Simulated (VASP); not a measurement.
# CoH4 (P4/mmm) in VASP: relaxation of cell and atoms with PBE

Aim: the relaxation of cell and atoms of CoH4 with PBE.

Everything below comes from runs of VASP 6.6.1. Logs are shortened: lines on timing, memory, paths and dates and some standing lists are left out, and cuts for length are marked.

## (1) The cell of the first run

Symmetry: P4/mmm, No. 123, tetragonal system. Conventional cell: a = 3.320 Å, b = 3.320 Å, c = 4.409 Å, α = 90.00°, β = 90.00°, γ = 90.00°. Co (site symmetry 4/mmm) has 2 H at 1.57 Å within 2.1 Å. H (site symmetry mmm) has 8 H at 1.78 to 2.35 Å within 2.4 Å. Within 1.7 Å of H (site symmetry 4mm) lie 1 H at 1.27 Å and 1 Co at 1.57 Å.

The cell was generated, and may not be a known phase.

## (2) Relaxation of cell and atoms, PBE, collinear spin, ferromagnetic start

INCAR reads:

```
SYSTEM = CoH4
PREC = Accurate
ENCUT = 600
EDIFF = 1E-7
ISMEAR = 0
SIGMA = 0.15
LREAL = .FALSE.
LASPH = .TRUE.
NELM = 200
ALGO = Normal
ISIF = 3
LWAVE = .FALSE.
LCHARG = .FALSE.
ISPIN = 2
MAGMOM = 3 0 0 0 0
LORBIT = 11
LMAXMIX = 4
GGA = PE
IBRION = 2
NSW = 36
EDIFFG = -0.08
GGA_COMPAT = .FALSE.
NELMIN = 4
```

KPOINTS reads:

```
Automatic mesh
0
G
  4 4 3
  0 0 0
```

POSCAR reads:

```
CoH4
1.0
    3.3203779200      0.0000000000      0.0000000000
    0.0000000000      3.3203779200      0.0000000000
    0.0000000000      0.0000000000      4.4091934600
Co H
1 4
Direct
    0.0000000000      0.0000000000      0.5000000000
    0.0000000000      0.5000000000      0.0000000000
    0.5000000000      0.0000000000      0.0000000000
    0.0000000000      0.0000000000      0.8560069300
    0.0000000000      0.0000000000      0.1439930700
```

Potentials or basis: VASP PAW PBE potentials, release 64 (Co, H).

On the command line:

```console
$ cat potpaw_PBE.64/Co/POTCAR potpaw_PBE.64/H/POTCAR > POTCAR
$ mpirun -np 1 vasp_std > vasp.out
```

OUTCAR:

```text
SYSTEM = CoH4
   PREC = Accurate
   ENCUT = 600
   EDIFF = 1E-7
   ISMEAR = 0
   LREAL = .FALSE.
   LASPH = .TRUE.
   NELM = 200
   ISIF = 3
   ISPIN = 2
   LORBIT = 11
   GGA = PE
   IBRION = 2
   NSW = 36
   EDIFFG = -0.08
   NELMIN = 4

 ion  position               nearest neighbor table
   1  0.000  0.000  0.500-   4 1.57   5 1.57
   2  0.000  0.500  0.000-
   3  0.500  0.000  0.000-
   4  0.000  0.000  0.856-   1 1.57
   5  0.000  0.000  0.144-   1 1.57

  LATTYP: Found a simple tetragonal cell.
 ALAT       =     3.3203779200
 C/A-ratio  =     1.3279191605

  Lattice vectors:

 A1 = (   3.3203779200,   0.0000000000,   0.0000000000)
 A2 = (   0.0000000000,   3.3203779200,   0.0000000000)
 A3 = (   0.0000000000,   0.0000000000,   4.4091934600)

Analysis of symmetry for initial positions (statically):
=====================================================================
 Subroutine PRICEL returns:
 Original cell was already a primitive cell.

 Routine SETGRP: Setting up the symmetry group for a
 simple tetragonal supercell.

 Subroutine GETGRP returns: Found 16 space group operations
 (whereof 16 operations were pure point group operations)
 out of a pool of 16 trial point group operations.

The static configuration has the point symmetry D_4h.

Analysis of symmetry for dynamics (positions and initial velocities):
=====================================================================
 Subroutine PRICEL returns:
 Original cell was already a primitive cell.

 Routine SETGRP: Setting up the symmetry group for a
 simple tetragonal supercell.

 Subroutine GETGRP returns: Found 16 space group operations
 (whereof 16 operations were pure point group operations)
 out of a pool of 16 trial point group operations.

The dynamic configuration has the point symmetry D_4h.

Analysis of structural, dynamic, and magnetic symmetry:
=====================================================================
 Subroutine PRICEL returns:
 Original cell was already a primitive cell.

 Routine SETGRP: Setting up the symmetry group for a
 simple tetragonal supercell.

 Subroutine GETGRP returns: Found 16 space group operations
 (whereof 16 operations were pure point group operations)
 out of a pool of 16 trial point group operations.

The overall configuration has the point symmetry D_4h.

 Subroutine INISYM returns: Found 16 space group operations
[... 103 lines left out ...]
   EMIN   =  10.00;   EMAX   =-10.00  energy-range for DOS
   EFERMI =   0.00;   METHOD = LEGACY
   ISMEAR =     0;   SIGMA  =   0.15  broadening in eV -4-tet -1-fermi 0-gaus
   EFERMI_NEDOS =   21; number of points for ismear=-14 and -15
   IALGO  =     38    algorithm
   IMIX   =      4    mixing-type and parameters
     AMIX     =   0.40;   BMIX     =  1.00
     AMIX_MAG =   1.60;   BMIX_MAG =  1.00
  volume/ion in A,a.u.               =       9.72        65.61
  Fermi-wavevector in a.u.,A,eV,Ry     =   1.054738  1.993166 15.136101  1.112472
  Thomas-Fermi vector in A             =   2.189910
   LORBIT       =     11    0 simple, 1 ext, 2 COOP (PROOUT), +10 PAW based schemes
   GGA     = PE    functional components
   LHFCALC =     F    Hartree Fock is set to
   AEXX    =    0.0000 exact exchange contribution
   IVDW    =     0    specifies the selected vdW correction
   LEPSILON=     F    determine dielectric tensor
   LRPA    =     F    only Hartree local field effects (RPA)
 conjugate gradient relaxation of ions
 spin polarized calculation
 Gauss-broadening in eV      SIGMA  =   0.15
  energy-cutoff  :      600.00
  volume of cell :       48.61
 maximum number of plane-waves:      1634
 NGX is ok and might be reduce to    28

--------------------------------------- Ionic step        1  -------------------------------------------

 number of electron      12.9999996 magnetization       1.4550548

 Free energy of the ion-electron system (eV)
  ---------------------------------------------------
  ext. energy  EPLUGINS =         0.00000000
  ---------------------------------------------------
  free energy    TOTEN  =       -13.23932395 eV

  energy without entropy =      -13.19749648  energy(sigma->0) =      -13.21841021

------------------------ aborting loop because EDIFF is reached ----------------------------------------

  FORCE on cell =-STRESS in cart. coord.  units (eV):
  Direction    XX          YY          ZZ          XY          YZ          ZX
  --------------------------------------------------------------------------------------
  -------------------------------------------------------------------------------------
  Total       -3.7467280     -3.7467280     -3.7616594      0.0000000      0.0000000     -0.0000000
  in kB     -123.4890808   -123.4890808   -123.9812065      0.0000000      0.0000000     -0.0000000
  external PRESSURE =    -123.6531227 kB  Pullay stress =       0.0000000 kB
[... 844 lines left out ...]
  FREE ENERGIE OF THE ION-ELECTRON SYSTEM (eV)
  ---------------------------------------------------
  free  energy   TOTEN  =       -14.3974797570 eV

  energy  without entropy=      -14.3718137438  energy(sigma->0) =      -14.38464675

[... ionic steps 4 to 12 ...]

--------------------------------------- Ionic step       13  -------------------------------------------

 number of electron      13.0000003 magnetization       0.0000370

 number of electron      13.0000003 magnetization      -0.0000201
[... 79 lines left out ...]
 number of electron      12.9999996 magnetization      -0.0001331

 number of electron      12.9999996 magnetization       0.0000240

 Free energy of the ion-electron system (eV)
  ---------------------------------------------------
  ext. energy  EPLUGINS =         0.00000000
  ---------------------------------------------------
  free energy    TOTEN  =       -15.74291224 eV

  energy without entropy =      -15.68456331  energy(sigma->0) =      -15.71373778

 E-fermi :   4.4216     XC(G=0): -11.2685

 val. band max:        4.3698854612   @ k =   0.0000   0.0000   0.0000
 cond. band min:       4.4321336945   @ k =   0.2500   0.0000   0.0000
 fundamental gap:      0.0622482334
 Fermi energy:         4.4216205537
[... 395 lines left out ...]
  FREE ENERGIE OF THE ION-ELECTRON SYSTEM (eV)
  ---------------------------------------------------
  free  energy   TOTEN  =       -15.7429122402 eV

  energy  without entropy=      -15.6845633148  energy(sigma->0) =      -15.71373778

 reached required accuracy - stopping structural energy minimisation

 total charge

# of ion       s       p       d       tot
------------------------------------------
    1        0.552   0.460   7.411   8.423
    2        0.392   0.022   0.000   0.414
    3        0.392   0.022   0.000   0.414
    4        0.462   0.022   0.000   0.485
    5        0.462   0.022   0.000   0.485
--------------------------------------------------
tot          2.261   0.550   7.411  10.221

 magnetization (x)

# of ion       s       p       d       tot
------------------------------------------
    1        0.000   0.000   0.000   0.000
    2        0.000   0.000   0.000   0.000
    3        0.000   0.000   0.000   0.000
    4        0.000   0.000   0.000   0.000
    5        0.000   0.000   0.000   0.000
--------------------------------------------------
tot          0.000   0.000   0.000   0.000
```

CONTCAR:

```text
CoH4
   1.00000000000000
     2.2166013755545699    0.0000000000000000   -0.0000000000000000
     0.0000000000000000    2.2166013755545699    0.0000000000000000
    -0.0000000000000000   -0.0000000000000000    5.3974531998499344
  Co              H
     1     4
Direct
     0.0000000000000000    0.0000000000000000    0.5000000000000000
     0.0000000000000000    0.5000000000000000    1.0000000000000000
     0.5000000000000000    0.0000000000000000    1.0000000000000000
     0.0000000000000000    1.0000000000000000    0.8057699230742632
     1.0000000000000000    0.0000000000000000    0.1942300769257368

  0.00000000E+00  0.00000000E+00  0.00000000E+00
  0.00000000E+00  0.00000000E+00  0.00000000E+00
  0.00000000E+00  0.00000000E+00  0.00000000E+00
  0.00000000E+00  0.00000000E+00  0.00000000E+00
  0.00000000E+00  0.00000000E+00  0.00000000E+00
```

It took 5.8 min on 1 thread of Intel Xeon (Emerald Rapids), shared host; peak memory 0.21 GiB.

Results:

| Item | Value |
| --- | --- |
| Free energy | -15.7429 eV |
| Relaxed volume | 5.30 Å³/atom |
| Relaxed cell | a = 2.217 Å, b = 2.217 Å, c = 5.397 Å, α = 90.00°, β = 90.00°, γ = 90.00° |
| Space group after relaxing (to 0.1 Å) | P4/mmm (No. 123) |
| Energy gained by relaxing | 500.7 meV/atom |
| Ionic steps | 15 |
| Pressure after relaxing | -1.5 GPa |
| Largest force after relaxing | 0.049 eV/Å |
| Net moment | 0.00 μB per cell |
| Valence electrons inside the program's atomic spheres | Co 8.42; H 0.41, 0.48 (each value once) |

Forces in eV/Å, atoms in the order of the input:
```
Co   0.000  0.000  0.000
H    0.000  0.000  0.000
H    0.000  0.000  0.000
H    0.000  0.000 -0.049
H    0.000  0.000  0.049
```

Stress tensor (GPa, compression positive):
```
-2.25  0.00  0.00
 0.00 -2.25  0.00
 0.00  0.00 -0.13
```

Step by step:
| step | energy change (eV) | largest force (eV/Å) | pressure (GPa) | volume (Å³) |
| --- | --- | --- | --- | --- |
| 1 | 0.0000 | 0.3708 | -12.37 | 48.61 |
| 2 | -0.4199 | 0.6741 | -12.68 | 43.52 |
| 3 | -1.1582 | 0.8311 | -1.12 | 30.41 |
| 4 | -1.1574 | 0.7608 | 3.79 | 28.69 |
| 5 | -1.1371 | 3.1892 | 8.26 | 25.94 |
| 6 | -1.2447 | 1.1226 | 4.79 | 27.36 |
| 7 | -1.4745 | 0.6386 | 1.38 | 26.84 |
| 8 | -1.6255 | 0.8770 | 1.01 | 26.19 |
| 9 | -2.0259 | 1.0791 | 6.85 | 24.57 |
| 10 | -1.2430 | 1.1013 | 60.75 | 20.27 |
| 11 | -2.2300 | 0.6117 | 15.68 | 23.25 |
| 12 | -2.2150 | 0.5946 | 18.55 | 22.94 |
| 13 | -2.4589 | 0.4174 | -4.44 | 26.89 |
| 14 | -2.4593 | 0.4205 | -3.54 | 26.66 |
| 15 | -2.5036 | 0.0486 | -1.55 | 26.52 |

Final structure:
```xyz
5
Lattice="2.2166 0.0000 0.0000 0.0000 2.2166 0.0000 0.0000 0.0000 5.3975" Properties=species:S:1:pos:R:3 pbc="T T T"
Co    0.0000    0.0000    2.6987
H     0.0000    1.1083    5.3975
H     1.1083    0.0000    5.3975
H     0.0000    2.2166    4.3491
H     2.2166    0.0000    1.0483
```

Levels at points of the mesh, in eV from the Fermi level:
Spin up:
| k point | band 5 | band 6 | band 7 | band 8 | band 9 | band 10 |
| --- | --- | --- | --- | --- | --- | --- |
| (0.00, 0.00, 0.00) | -2.80 | -0.05 | -0.05 | 0.75 | 9.56 | 10.22 |
| (0.50, 0.00, 0.00) | -1.77 | -0.72 | -0.66 | 0.17 | 2.01 | 5.54 |
| (0.50, 0.50, 0.00) | 0.39 | 0.39 | 1.77 | 1.81 | 2.26 | 9.11 |
Spin down:
| k point | band 5 | band 6 | band 7 | band 8 | band 9 | band 10 |
| --- | --- | --- | --- | --- | --- | --- |
| (0.00, 0.00, 0.00) | -2.80 | -0.05 | -0.05 | 0.75 | 9.56 | 10.22 |
| (0.50, 0.00, 0.00) | -1.77 | -0.72 | -0.66 | 0.17 | 2.01 | 5.54 |
| (0.50, 0.50, 0.00) | 0.39 | 0.39 | 1.77 | 1.81 | 2.26 | 9.11 |

Caveat: the k points lie up to 0.71 Å⁻¹ apart in the final cell; the volume moved by over 15 % at a fixed basis, so the end points are rough; the moments typed at the start vanished in this run; the relaxation stopped at a loose force limit of 0.08 eV/Å, so its end isn't a converged minimum.
